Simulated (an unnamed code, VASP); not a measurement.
# One calculation of NaCl, two programs

INCAR

```
SYSTEM = NaCl
PREC     = Accurate       ! precision mode
ENCUT    = 520            ! plane-wave cutoff, eV
EDIFF    = 1E-6           ! SCF threshold, eV
ISMEAR   = 0              ! smearing method
SIGMA    = 0.01           ! smearing width, eV
LREAL    = .False.        ! projectors in reciprocal space
LASPH    = .True.         ! aspherical terms in the spheres
NELM     = 80             ! most SCF steps
ALGO     = Normal         ! electronic algorithm
ISIF     = 2              ! what is computed and relaxed
LWAVE    = .False.        ! write WAVECAR
LCHARG   = .False.        ! write CHGCAR
GGA      = PE             ! functional
NBANDS   = 22             ! bands
```

KPOINTS

```
regular mesh
0
Gamma
  6 6 4
  0 0 0
```

The input POSCAR:

```
NaCl
1.0
    4.6806536429      0.0000000000      0.0000000000
   -2.3403268215      4.0535649611      0.0000000000
    0.0000000000      0.0000000000      5.5418164664
Na Cl
2 2
Direct
    0.3333333333      0.6666666667      0.2500000000
    0.6666666667      0.3333333333      0.7500000000
    0.6666666667      0.3333333333      0.2500000000
    0.3333333333      0.6666666667      0.7500000000
```

Input for the unnamed code:

```yaml
crystal:
  lattice:
    - [4.6806536429, 0.0, 0.0]
    - [-2.3403268215, 4.0535649611, 0.0]
    - [0.0, 0.0, 5.5418164664]
  atoms:
    - { symbol: Na, position: [0.3333333333, 0.6666666667, 0.25] }
    - { symbol: Na, position: [0.6666666667, 0.3333333333, 0.75] }
    - { symbol: Cl, position: [0.6666666667, 0.3333333333, 0.25] }
    - { symbol: Cl, position: [0.3333333333, 0.6666666667, 0.75] }
kpoints:
  mp_grid: { grid: [6, 6, 4] }
hamiltonian:
  xc: pbe
scf:
  occupations: { method: fixed }
  n_extra_bands: 5
output:
  forces: true
  stress: true
  eigenvalues: true
```

Alike in both runs: task single point; functional PBE; k mesh 6 × 6 × 4; no spin polarisation.

|  | VASP | unnamed code |
| --- | --- | --- |
| version | VASP 6.6.1 | unnamed code |
| potentials or method | VASP PAW PBE potentials, release 64 (Na_pv, Cl) | plane waves, PAW |
| plane-wave cutoff (eV) | 520 | 420 |
| occupations | gaussian, width 0.01 eV | fixed |
| valence electrons in the cell | 28 | 32 |

```tsv
	VASP	unnamed code	unnamed code less VASP
gap on the k mesh at the Fermi level (eV)	4.88	4.88	+0.001
pressure (GPa)	1.4	1.4	+0.02
traceless stress, the component that is largest in VASP (GPa)	0.10	0.10	+0.005
```

VASP's potentials hold 28 valence electrons a cell and the unnamed code's 32, so a difference there can come from the potentials and not from the codes.

Time and hardware:

|  | unnamed code | VASP |
| --- | --- | --- |
| wall time | 1.4 s | not given |
| run on | 2 threads | 1 core |
| processor | Arm Neoverse V1 | Intel Xeon 8259CL |
| launch command | `dft run input.yaml --threads 2 --pin off --max-ram 2764MiB --backend cpu --events-out ev --progress --plain --runs-dir out` | `mpirun -np 1 vasp_std > vasp.out` |

Each time is that of a single run on a host shared with other jobs, which can slow it. A run may also have computed things that aren't shown. The unnamed code was a development build. These times show the scale of the cost.
